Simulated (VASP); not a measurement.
# TaN (P6/mmm) in VASP: single point with PBEsol

Aim: the single point of TaN with PBEsol.

Program: VASP 6.6.1. These are calculated values, not measurements. Logs are shortened: lines on timing, memory, paths and dates and some standing lists are left out, and cuts for length are marked.

**1. The cell of the first run**

The structure is hexagonal, space group P6/mmm (No. 191). Conventional cell: a = 5.352 Å, b = 5.352 Å, c = 2.747 Å, α = 90.00°, β = 90.00°, γ = 120.00°. Within 3.5 Å of Ta (site symmetry 6/mmm) lie 6 N at 2.68 Å and 14 Ta at 2.75 to 3.38 Å. Within 2.8 Å of Ta (site symmetry -6m2) lie 6 N at 2.07 Å and 2 Ta at 2.75 Å. N (site symmetry mmm) has 6 Ta at 2.07 to 2.68 Å and 6 N at 2.68 to 2.75 Å within 2.8 Å.

**2. Single point, PBEsol**

Input file INCAR:

```
SYSTEM = TaN
PREC = Accurate
ENCUT = 700
EDIFF = 1E-6
ISMEAR = 0
SIGMA = 0.15
LREAL = .False.
LASPH = .True.
NELM = 120
ALGO = Normal
ISIF = 2
LWAVE = .False.
LCHARG = .True.
GGA = PS
LELF = .True.
LVHAR = .True.
NBANDS = 36
GGA_COMPAT = .False.
```

Input file KPOINTS:

```
regular mesh
0
Gamma
  12 12 18
  0 0 0
```

Input file POSCAR:

```
TaN
1.0
    5.3517882112      0.0000000000      0.0000000000
   -2.6758941056      4.6347845466      0.0000000000
    0.0000000000      0.0000000000      2.7465875889
Ta N
3 3
Direct
    0.0000000000      0.0000000000      0.0000000000
    0.3333333333      0.6666666667      0.5000000000
    0.6666666667      0.3333333333      0.5000000000
    0.5000000000      0.0000000000      0.0000000000
    0.5000000000      0.5000000000      0.0000000000
    0.0000000000      0.5000000000      0.0000000000
```

Potentials or basis: VASP PAW PBE potentials, release 64 (Ta_sv_GW, N).

The run is started by

```
cat potpaw_PBE.64/Ta_sv_GW/POTCAR potpaw_PBE.64/N/POTCAR > POTCAR
mpirun -np 1 vasp_std > vasp.out
```

OUTCAR:

```text
SYSTEM = TaN
   PREC = Accurate
   ENCUT = 700
   EDIFF = 1E-6
   ISMEAR = 0
   LREAL = .False.
   LASPH = .True.
   NELM = 120
   ISIF = 2
   GGA = PS

 ion  position               nearest neighbor table
   1  0.000  0.000  0.000-
   2  0.333  0.667  0.500-   6 2.07   6 2.07   4 2.07   4 2.07   5 2.07   5 2.07   3 3.09   3 3.09
                             3 3.09
   3  0.667  0.333  0.500-   6 2.07   6 2.07   4 2.07   4 2.07   5 2.07   5 2.07   2 3.09   2 3.09
                             2 3.09
   4  0.500  0.000  0.000-   2 2.07   3 2.07   2 2.07   3 2.07
   5  0.500  0.500  0.000-   2 2.07   3 2.07   2 2.07   3 2.07
   6  0.000  0.500  0.000-   2 2.07   3 2.07   2 2.07   3 2.07

  LATTYP: Found a hexagonal cell.
 ALAT       =     5.3517882112
 C/A-ratio  =     0.5132093200

  Lattice vectors:

 A1 = (   5.3517882112,   0.0000000000,   0.0000000000)
 A2 = (  -2.6758941056,   4.6347845466,   0.0000000000)
 A3 = (   0.0000000000,   0.0000000000,   2.7465875889)

Analysis of symmetry for initial positions (statically):
=====================================================================
 Subroutine PRICEL returns:
 Original cell was already a primitive cell.

 Routine SETGRP: Setting up the symmetry group for a
 hexagonal supercell.

 Subroutine GETGRP returns: Found 24 space group operations
 (whereof 24 operations were pure point group operations)
 out of a pool of 24 trial point group operations.

The static configuration has the point symmetry D_6h.

Analysis of symmetry for dynamics (positions and initial velocities):
=====================================================================
 Subroutine PRICEL returns:
 Original cell was already a primitive cell.

 Routine SETGRP: Setting up the symmetry group for a
 hexagonal supercell.

 Subroutine GETGRP returns: Found 24 space group operations
 (whereof 24 operations were pure point group operations)
 out of a pool of 24 trial point group operations.

The dynamic configuration has the point symmetry D_6h.

 Subroutine INISYM returns: Found 24 space group operations
 (whereof 24 operations are pure point group operations),
 and found     1 'primitive' translations

----------------------------------------------------------------------------------------

                                     Primitive cell

  volume of cell :      68.1274

  direct lattice vectors                    reciprocal lattice vectors
     5.351788211  0.000000000  0.000000000     0.186853433  0.107879880  0.000000000
    -2.675894106  4.634784547  0.000000000     0.000000000  0.215759760  0.000000000
     0.000000000  0.000000000  2.746587589     0.000000000  0.000000000  0.364088152

  length of vectors
     5.351788211  5.351788211  2.746587589     0.215759760  0.215759760  0.364088152

  position of ions in fractional coordinates (direct lattice)
     0.000000000  0.000000000  0.000000000
     0.333333333  0.666666667  0.500000000
     0.666666667  0.333333333  0.500000000
     0.500000000  0.000000000  0.000000000
     0.500000000  0.500000000  0.000000000
     0.000000000  0.500000000  0.000000000

  ion indices of the primitive-cell ions
   primitive index   ion index
                 1           1
                 2           2
                 3           3
                 4           4
                 5           5
                 6           6

----------------------------------------------------------------------------------------

 KPOINTS: regular mesh

Automatic generation of k-mesh.
 Grid dimensions read from file:
 generate k-points for:   12   12   18

 Generating k-lattice:

  Cartesian coordinates                     Fractional coordinates (reciprocal lattice)
     0.015571119  0.008989990  0.000000000     0.083333333  0.000000000  0.000000000
     0.000000000  0.017979980  0.000000000     0.000000000  0.083333333  0.000000000
     0.000000000  0.000000000  0.020227120     0.000000000  0.000000000  0.055555556

  Length of vectors
     0.017979980  0.017979980  0.020227120

  Shift w.r.t. Gamma in fractional coordinates (k-lattice)
     0.000000000  0.000000000  0.000000000

 Subroutine IBZKPT returns following result:
 ===========================================

 Found    190 irreducible k-points:

 Following reciprocal coordinates:
            Coordinates               Weight
  0.000000  0.000000  0.000000      1.000000
  0.083333  0.000000  0.000000      6.000000
  0.166667 -0.000000  0.000000      6.000000
  0.250000 -0.000000  0.000000      6.000000
  0.333333  0.000000  0.000000      6.000000
  0.416667  0.000000  0.000000      6.000000
[... 16 lines left out ...]
  0.250000 -0.000000  0.055556     12.000000
  0.333333  0.000000  0.055556     12.000000
 [... further k-points ...]
   k-points           NKPTS =    190   k-points in BZ     NKDIM =    190   number of bands    NBANDS=     36
   number of dos      NEDOS =    301   number of ions     NIONS =      6
   total plane-waves  NPLWV =  55296
   dimension x,y,z NGX =    48 NGY =   48 NGZ =   24
   dimension x,y,z NGXF=    96 NGYF=   96 NGZF=   48
   ions per type =               3   3
   NGX,Y,Z   is equivalent  to a cutoff of  14.91, 14.91, 14.53 a.u.
   NGXF,Y,Z  is equivalent  to a cutoff of  29.82, 29.82, 29.05 a.u.
 SYSTEM =  TaN
   PREC   = accura    normal or accurate (medium, high low for compatibility)
   ISTART =      0    job   : 0-new  1-cont  2-samecut
   ICHARG =      2    charge: 1-file 2-atom 10-const
   ISPIN  =      1    spin polarized calculation?
   LNONCOLLINEAR =      F non collinear calculations
   LSORBIT =      F    spin-orbit coupling
   LASPH  =      T    aspherical Exc in radial PAW
   ENCUT  =  700.0 eV  51.45 Ry    7.17 a.u.  11.55 11.55  5.93*2*pi/ulx,y,z
   NELM   =    120;   NELMIN=  2; NELMDL= -5     # of ELM steps
   EDIFF  = 0.1E-05   stopping-criterion for ELM
   LREAL  =      F    real-space projection
   EDIFFG = 0.1E-04   stopping-criterion for IOM
   NSW    =      0    number of steps for IOM
   IBRION =     -1    ionic relax: 0-MD 1-quasi-New 2-CG
   NFREE  =      0    steps in history (QN), initial steepest desc. (CG)
   ISIF   =      2    stress and relaxation
   ISYM   =      2    0-nonsym 1-usesym 2-fastsym
   POTIM  = 0.5000    time-step for ionic-motion
   TEBEG  =    0.0;   TEEND  =   0.0 temperature during run
   PSTRESS=    0.0 pullay stress
   NELECT =      54.0000    total number of electrons
   NUPDOWN=      -1.0000    fix difference up-down
   EMIN   =  10.00;   EMAX   =-10.00  energy-range for DOS
   EFERMI =   0.00;   METHOD = LEGACY
   ISMEAR =     0;   SIGMA  =   0.15  broadening in eV -4-tet -1-fermi 0-gaus
   EFERMI_NEDOS =   21; number of points for ismear=-14 and -15
   IALGO  =     38    algorithm
   IMIX   =      4    mixing-type and parameters
     AMIX     =   0.40;   BMIX     =  1.00
     AMIX_MAG =   1.60;   BMIX_MAG =  1.00
  volume/ion in A,a.u.               =      11.35        76.62
  Fermi-wavevector in a.u.,A,eV,Ry     =   1.515068  2.863063 31.231233  2.295431
  Thomas-Fermi vector in A             =   2.624641
   LORBIT       =      0    0 simple, 1 ext, 2 COOP (PROOUT), +10 PAW based schemes
   GGA     = PS    functional components
   LHFCALC =     F    Hartree Fock is set to
   AEXX    =    0.0000 exact exchange contribution
   IVDW    =     0    specifies the selected vdW correction
   LEPSILON=     F    determine dielectric tensor
   LRPA    =     F    only Hartree local field effects (RPA)
 non-spin polarized calculation
 Gauss-broadening in eV      SIGMA  =   0.15
  energy-cutoff  :      700.00
  volume of cell :       68.13
 maximum number of plane-waves:      2916
 NGX is ok and might be reduce to    48

 number of electron      53.9999997 magnetization

 Free energy of the ion-electron system (eV)
  ---------------------------------------------------
  ext. energy  EPLUGINS =         0.00000000
  ---------------------------------------------------
  free energy    TOTEN  =       -75.85814056 eV

  energy without entropy =      -75.84887839  energy(sigma->0) =      -75.85350948

 E-fermi :  11.8976     XC(G=0): -13.4812

 val. band max:       11.8884880557   @ k =   0.1667  -0.0000   0.3333
 cond. band min:      11.9135756996   @ k =   0.0833   0.0000   0.2222
 fundamental gap:      0.0250876439
 Fermi energy:        11.8975532237

 k-point     1 :       0.0000    0.0000    0.0000
  band No.  band energies     occupation
      1     -57.2250      2.00000
      2     -57.1909      2.00000
      3     -56.8790      2.00000
      4     -24.1014      2.00000
      5     -24.1014      2.00000
      6     -23.7535      2.00000
[... 28 lines left out ...]
     35      15.6482      0.00000
     36      15.6482      0.00000

 k-point     2 :       0.0833    0.0000    0.0000
  band No.  band energies     occupation
      1     -57.2244      2.00000
      2     -57.1914      2.00000
      3     -56.8790      2.00000
      4     -24.1059      2.00000
      5     -24.0989      2.00000
      6     -23.7504      2.00000
[... 28 lines left out ...]
     35      15.6251      0.00000
     36      15.6665      0.00000

 k-point     3 :       0.1667   -0.0000    0.0000
  band No.  band energies     occupation
      1     -57.2229      2.00000
      2     -57.1929      2.00000
      3     -56.8790      2.00000
      4     -24.1176      2.00000
      5     -24.0901      2.00000
      6     -23.7457      2.00000
[... 28 lines left out ...]
     35      15.5592      0.00000
     36      15.8548      0.00000

 k-point     4 :       0.2500   -0.0000    0.0000
  band No.  band energies     occupation
      1     -57.2205      2.00000
      2     -57.1952      2.00000
      3     -56.8791      2.00000
      4     -24.1324      2.00000
      5     -24.0720      2.00000
      6     -23.7512      2.00000
[... 28 lines left out ...]
     35      15.4505      0.00000
     36      16.0517      0.00000

 k-point     5 :       0.3333    0.0000    0.0000
  band No.  band energies     occupation
      1     -57.2176      2.00000
      2     -57.1981      2.00000
      3     -56.8792      2.00000
      4     -24.1460      2.00000
      5     -24.0442      2.00000
      6     -23.7749      2.00000
[... 655 lines left out ...]
 k-point    22 :       0.1667   -0.0000    0.0556
  band No.  band energies     occupation
      1     -57.2201      2.00000
      2     -57.1902      2.00000
      3     -56.8767      2.00000
      4     -24.1100      2.00000
      5     -24.0826      2.00000
      6     -23.7395      2.00000
[... 28 lines left out ...]
     35      15.2169      0.00000
     36      15.4937      0.00000

 k-point    23 :       0.2500   -0.0000    0.0556
  band No.  band energies     occupation
      1     -57.2177      2.00000
      2     -57.1925      2.00000
      3     -56.8768      2.00000
      4     -24.1246      2.00000
      5     -24.0646      2.00000
      6     -23.7453      2.00000
[... 28 lines left out ...]
     35      15.0878      0.00000
     36      15.7009      0.00000

 k-point    24 :       0.3333    0.0000    0.0556
  band No.  band energies     occupation
      1     -57.2148      2.00000
      2     -57.1953      2.00000
      3     -56.8769      2.00000
      4     -24.1380      2.00000
      5     -24.0370      2.00000
      6     -23.7691      2.00000
[... 28 lines left out ...]
     35      15.0263      0.00000
     36      16.0323      0.00000

 [... further k-points ...]

------------------------ aborting loop because EDIFF is reached ----------------------------------------

  FORCE on cell =-STRESS in cart. coord.  units (eV):
  Direction    XX          YY          ZZ          XY          YZ          ZX
  --------------------------------------------------------------------------------------
  -------------------------------------------------------------------------------------
  Total       -2.4134346     -2.4134346     15.7116952      0.0000000     -0.0000000      0.0000000
  in kB      -56.7576220    -56.7576220    369.4976721      0.0000000     -0.0000000      0.0000000
  external PRESSURE =      85.3274760 kB  Pullay stress =       0.0000000 kB

 VOLUME and BASIS-vectors are now :
 -----------------------------------------------------------------------------
  energy-cutoff  :      700.00
  volume of cell :       68.13
      direct lattice vectors                 reciprocal lattice vectors
     5.351788211  0.000000000  0.000000000     0.186853433  0.107879880  0.000000000
    -2.675894106  4.634784547  0.000000000     0.000000000  0.215759760  0.000000000
     0.000000000  0.000000000  2.746587589     0.000000000  0.000000000  0.364088152

 POSITION                                       TOTAL-FORCE (eV/Angst)
 -----------------------------------------------------------------------------------
      0.00000      0.00000      0.00000        -0.000000      0.000000      0.000000
     -0.00000      3.08986      1.37329         0.000000      0.000000      0.000000
      2.67589      1.54493      1.37329         0.000000      0.000000     -0.000000
      2.67589      0.00000      0.00000        -0.000000      0.000000      0.000000
      1.33795      2.31739      0.00000        -0.000000      0.000000      0.000000
     -1.33795      2.31739      0.00000        -0.000000      0.000000      0.000000
 -----------------------------------------------------------------------------------
    total drift:                               -0.000000      0.000000     -0.000000

  FREE ENERGIE OF THE ION-ELECTRON SYSTEM (eV)
  ---------------------------------------------------
  free  energy   TOTEN  =       -75.8581405599 eV

  energy  without entropy=      -75.8488783939  energy(sigma->0) =      -75.85350948
```

Wall time 14 min (1 thread of Intel Xeon Platinum 8488C (Sapphire Rapids), shared host); peak memory 0.67 GiB.

What came out:

* Free energy: -75.8581 eV
* Pressure: 8.5 GPa
* Band gap on the k mesh: zero (bands 27 and 28 overlap by 2.44 eV)

Caveat: the stress differs along the axes, from -6 to 37 GPa; the PAW data sets were made with another functional, which shifts forces and pressure a little; spin-orbit coupling is left out, which moves the levels of the heavy elements.

The gap in the log of VASP goes by the Fermi energy; the results here count the filled bands.